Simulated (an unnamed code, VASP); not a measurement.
Ir in VASP and in the unnamed code

File INCAR:

```
PREC = Accurate ; ENCUT = 560
EDIFF = 1E-6 ; ISMEAR = 0
SIGMA = 0.15 ; LREAL = F
LASPH = T ; NELM = 120
ALGO = Normal ; ISIF = 2
LWAVE = F ; LCHARG = F
GGA = PS ; NBANDS = 14
GGA_COMPAT = F
```

Contents of KPOINTS:

```
regular mesh
0
Gamma
  24 24 24
```

File POSCAR:

```
Ir
1.0
    0.0000000000      2.0854598384      1.6266586740
    2.0854598384      0.0000000000      1.6266586740
    2.0854598384      2.0854598384      0.0000000000
Ir
1
Direct
    0.0000000000      0.0000000000      0.0000000000
```

Input for the unnamed code:

```yaml
crystal:
  lattice:
    - [0.0, 2.0854598384, 1.626658674]
    - [2.0854598384, 0.0, 1.626658674]
    - [2.0854598384, 2.0854598384, 0.0]
  atoms:
    - { symbol: Ir, position: [0.0, 0.0, 0.0] }
basis:
  ecutwfc: 420
kpoints:
  mp_grid: { grid: [24, 24, 24] }
hamiltonian:
  xc: pbesol
scf:
  occupations: { method: gaussian, width: 0.15 }
output:
  forces: true
  stress: true
  eigenvalues: true
  write_density: true
  write_potential: true
  elf: true
  volumetric_format: npy
```

Alike in both runs: task single point; functional PBEsol; k mesh 24 × 24 × 24; occupations gaussian, width 0.15 eV; no spin polarisation.

|  | VASP | unnamed code |
| --- | --- | --- |
| version | VASP 6.6.1 | unnamed code |
| potentials or method | VASP PAW PBE potentials, release 64 (Ir_sv_GW) | scalar-relativistic, plane waves, PAW |
| plane-wave cutoff (eV) | 560 | 420 |
| valence electrons in the cell | 17 | 17 |

The unnamed code gave:

| Quantity | Value |
| --- | --- |
| gap on the k mesh at the Fermi level (eV) | none |
| pressure (GPa) | 7.1 |
| traceless stress, the component that is largest in VASP (GPa) | 32.78 |

**Question.** What did VASP give for the same quantities?

**Answer.** gap on the k mesh at the Fermi level (eV): none; pressure (GPa): 5.3; traceless stress, the component that is largest in VASP (GPa): 32.67.

VASP's potentials were made for PBE, not for PBEsol. A gap of «none» marks a metal or a gap that the smearing closes.

Neither program's run includes spin-orbit coupling.

Cost of the runs:

- unnamed code: 15 s of wall time on 1 thread of an Intel Xeon Platinum 8259CL (Skylake/Cascade Lake), started by `dft run input.yaml --threads 1 --pin off --max-ram 2560MiB --backend cpu --events-out ev --progress --plain --runs-dir out`.

Each run was timed once on a host shared with other jobs, which can slow it. A run may also have computed things that aren't shown. The unnamed code was a development build.
